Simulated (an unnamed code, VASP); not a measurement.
## C: VASP beside the unnamed code

```
CELL_PARAMETERS angstrom
2.66660 0.00000 0.00000
-1.33330 2.30934 0.00000
0.00000 0.00000 12.49670
ATOMIC_POSITIONS crystal
C 0.00000 0.00000 0.18686
C 0.00000 0.00000 0.68686
C 0.00000 0.00000 0.31314
C 0.00000 0.00000 0.81314
C 0.33333 0.66667 0.52077
C 0.66667 0.33333 0.02077
C 0.33333 0.66667 0.97923
C 0.66667 0.33333 0.47923
C 0.33333 0.66667 0.64506
C 0.66667 0.33333 0.14506
C 0.33333 0.66667 0.85494
C 0.66667 0.33333 0.35494
```

Alike in both runs: task single point; functional LDA; k mesh 12 × 12 × 2; occupations gaussian, width 0.05 eV; no spin polarisation.

```csv
,VASP,unnamed code
version,VASP 6.6.1,unnamed code
potentials or method,"VASP PAW LDA potentials, release 64 (C), cutoff 520 eV","scalar-relativistic, plane waves, PAW"
valence electrons in the cell,48,48
```

```csv
,VASP,unnamed code,unnamed code less VASP
gap on the k mesh at the Fermi level (eV),3.62,3.63,+0.010
least direct gap on the mesh (eV),4.49,4.50,+0.003
rms of the force components (eV/Å),0.040,0.045,+0.0051
```

LDA's correlation is that of Perdew and Zunger in VASP and of Perdew and Wang (1992) in the unnamed code. Atom by atom the forces differ by 0.008 eV/Å (rms over components).

Cost of the runs:

|  | VASP | unnamed code |
| --- | --- | --- |
| wall time | not given | 7.9 s |
| run on | 1 core | 2 threads |
| processor | AMD EPYC 7R13 | Arm Neoverse N1 |
| launch command | `mpirun -np 1 vasp_std > vasp.out` | `dft run input.yaml --threads 2 --pin off --max-ram 4096MiB --backend cpu --events-out ev --progress --plain --runs-dir out` |

Each time is that of a single run on a shared host, so it is rough. A time includes anything else that the run computed. The unnamed code was a development build. These times show the scale of the cost.
